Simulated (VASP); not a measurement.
# PW2: single point with r2SCAN

PW2:

```
CELL_PARAMETERS angstrom
0.00000 2.81946 2.81946
2.81946 0.00000 2.81946
2.81946 2.81946 0.00000
ATOMIC_POSITIONS crystal
W 0.25000 0.25000 0.25000
W 0.75000 0.75000 0.75000
P 0.00000 0.00000 0.00000
```

| Item | Value |
| --- | --- |
| Program | VASP 6.6.1 |
| Task | single point |
| Functional | r2SCAN |
| Potentials or basis | VASP PAW PBE potentials, release 64 (W_sv, P) |
| Cutoff | 550 eV |
| k mesh | 10 × 10 × 10 |
| Occupations | fermi-dirac, width 0.0478 eV |
| Spin | no spin polarisation |

```json
{"Pressure": "14.0 GPa", "Band gap on the k mesh": "zero (an odd number of electrons rules out a gap without spin polarisation)"}
```

Levels at points of the mesh, in eV from the Fermi level:
| k point | band 13 | band 14 | band 15 | band 16 | band 17 | band 18 | band 19 | band 20 | band 21 | band 22 |
| --- | --- | --- | --- | --- | --- | --- | --- | --- | --- | --- |
| (0.00, 0.00, 0.00) | -4.82 | -4.82 | 0.29 | 2.55 | 2.55 | 2.55 | 5.74 | 5.74 | 5.74 | 5.77 |
| (0.50, 0.00, 0.00) | -2.26 | -2.26 | -1.21 | -0.93 | -0.73 | -0.73 | -0.42 | -0.42 | 6.04 | 7.17 |
| (0.50, 0.50, 0.00) | -4.12 | -4.10 | -3.52 | -0.13 | -0.13 | 1.00 | 1.00 | 3.48 | 4.78 | 5.54 |

It took 3.3 min on 1 thread of Intel Xeon 8481C, with other jobs on the host, peak memory 0.2 GiB.

Caveat: the cell stands under pressure; the PAW data sets were made with another functional, which shifts forces and pressure a little; spin-orbit coupling is left out, which moves the levels of the heavy elements.
